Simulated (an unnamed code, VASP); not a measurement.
# Te2Mo in VASP and in the unnamed code

```
Mo Te
1.0
     3.44443    0.00000    0.00000
    -1.72221    2.98296    0.00000
     0.00000    0.00000   25.01061
Mo Te
2 4
Cartesian
  0.0000 0.0000 6.3777
  -2.2963 2.9830 13.8630
  0.0000 1.9886 8.2553
  1.7222 0.9943 4.5000
  -2.2963 4.9716 15.7406
  -0.5741 3.9773 11.9853
```

Alike in both runs: task single point; functional PBE; dispersion D3(BJ); k mesh 12 × 12 × 1; occupations gaussian, width 0.1 eV; no spin polarisation.

|  | VASP | unnamed code |
| --- | --- | --- |
| version | VASP 6.6.1 | unnamed code |
| potentials or method | VASP PAW PBE potentials, release 64 (Mo_sv, Te) | scalar-relativistic, plane waves, PAW |
| plane-wave cutoff (eV) | 400 | 420 |
| valence electrons in the cell | 52 | 92 |

VASP gave:

| Quantity | Value |
| --- | --- |
| gap on the k mesh at the Fermi level (eV) | none |
| rms of the force components (eV/Å) | 0.029 |

Q: What did the unnamed code give for the same quantities?

A: gap on the k mesh at the Fermi level (eV): none; rms of the force components (eV/Å): 0.026.

A gap of «none» marks a metal or a gap that the smearing closes. VASP's potentials hold 52 valence electrons a cell and the unnamed code's 92, so a difference there can come from the potentials and not from the codes.

Neither program's run includes spin-orbit coupling.

Cost of the runs:

|  | VASP | unnamed code |
| --- | --- | --- |
| wall time | not given | 46 s |
| run on | 1 core | 1 thread |
| processor | virtual AMD Turin | Intel Xeon 6975P-C (Granite Rapids) |
| launch command | `mpirun -np 1 vasp_std > vasp.out` | `dft run input.yaml --threads 1 --pin off --max-ram 3072MiB --backend cpu --events-out ev --progress --plain --runs-dir out` |

Each time is that of a single run on a host shared with other jobs, which can slow it. A time includes anything else that the run computed. The unnamed code was a development build. These times show the scale of the cost.
